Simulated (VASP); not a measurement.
**Ni: single point with LDA**

Ni:

```
Ni
1.0
     0.00000    3.52387    3.52387
     1.76194    0.00000    1.76194
     1.76194    1.76194    0.00000
Ni
2
Cartesian
  0.0000 0.0000 0.0000
  0.0000 1.7619 1.7619
```

| Quantity | Value |
| --- | --- |
| Program | VASP 6.6.1 |
| Task | single point |
| Functional | LDA |
| Potentials or basis | VASP PAW LDA potentials, release 64 (Ni) |
| Cutoff | 520 eV |
| k mesh | 8 × 16 × 16 |
| Occupations | gaussian, width 0.05 eV |
| Spin | no spin polarisation |
| Dipole correction | no |
| Further INCAR settings | ALGO = Normal; EDIFF = 1e-07; NBANDS = 17 |

```yaml
Pressure: -18.8 GPa
Band_gap_on_the_k_mesh: zero (bands 10 and 11 overlap by 0.81 eV)
```

Levels at points of the mesh, in eV from the Fermi level:
```csv
k point,band 6,band 7,band 8,band 9,band 10,band 11,band 12,band 13,band 14,band 15
"(0.00, 0.00, 0.00)",-1.85,-1.85,-0.73,-0.73,-0.08,-0.01,-0.01,6.03,22.40,23.88
"(0.50, 0.00, 0.00)",-1.64,-1.64,-1.64,-0.64,-0.64,-0.64,-0.64,14.64,14.64,24.00
"(0.00, 0.50, 0.00)",-0.08,-0.01,-0.01,0.00,0.17,0.17,2.63,6.03,9.53,14.91
"(0.50, 0.50, 0.00)",-1.87,-1.00,-1.00,0.05,0.05,2.62,2.62,8.71,8.71,14.78
```

Run time: 25 s on 1 thread of Intel(R) Xeon(R) 6975P-C (Granite Rapids) (shared host), peak memory 0.17 GiB.

Caveat: the cell stands under tension; the run has no spin polarisation. Spin polarisation is off, so any magnetic state and its effect on volume and gap are missing.
